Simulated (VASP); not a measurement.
**CdS: single point with HSE06**

Crystal: CdS.

```
Cd S
1.0
     0.00000    2.85003    2.63779
     2.85003    0.00000    2.63779
     2.85003    2.85003    0.00000
Cd S
1 1
Cartesian
  0.0000 0.0000 0.0000
  2.8500 2.8500 2.6378
```

This cell differs from its parent crystal: epitaxial xy strain +4.5%.

* Program: VASP 6.6.1
* Task: single point
* Functional: HSE06
* Potentials or basis: VASP PAW PBE potentials, release 64 (Cd, S)
* Cutoff: 450 eV
* k mesh: 6 × 6 × 6
* Occupations: fermi-dirac, width 0.02 eV
* Spin: no spin polarisation

```
Pressure               : -2.9 GPa
Band gap on the k mesh : 0.88 eV (least direct gap 2.27 eV)
```

Stress tensor (GPa, compression positive):
```
-4.49  0.00  0.00
 0.00 -4.49  0.00
 0.00  0.00  0.14
```

Levels at points of the mesh, in eV from the valence-band top:
```tsv
k point	band 6	band 7	band 8	band 9	band 10	band 11	band 12	band 13
(0.00, 0.00, 0.00)	-8.87	-1.15	-0.68	-0.68	1.60	10.08	10.08	10.47
(0.50, 0.00, 0.00)	-8.74	-5.17	-0.35	0.00	4.25	6.49	7.37	7.92
(0.50, 0.50, 0.00)	-7.85	-4.44	-2.42	-2.42	0.88	6.54	11.27	11.99
(0.50, 0.00, 0.50)	-8.04	-4.43	-2.53	-1.81	1.20	7.01	10.54	11.56
```

Wall time 5.7 min on 8 MPI ranks on Intel(R) Xeon(R) 6975P-C (Granite Rapids), with other jobs on the host, peak memory 0.27 GiB a rank.

Caveat: the cell differs from its parent crystal (epitaxial xy strain +4.5%); the structure was generated, so it needn't be the stable form of CdS; the PAW data sets were made with another functional, which shifts forces and pressure a little. A k mesh can miss the band edges.
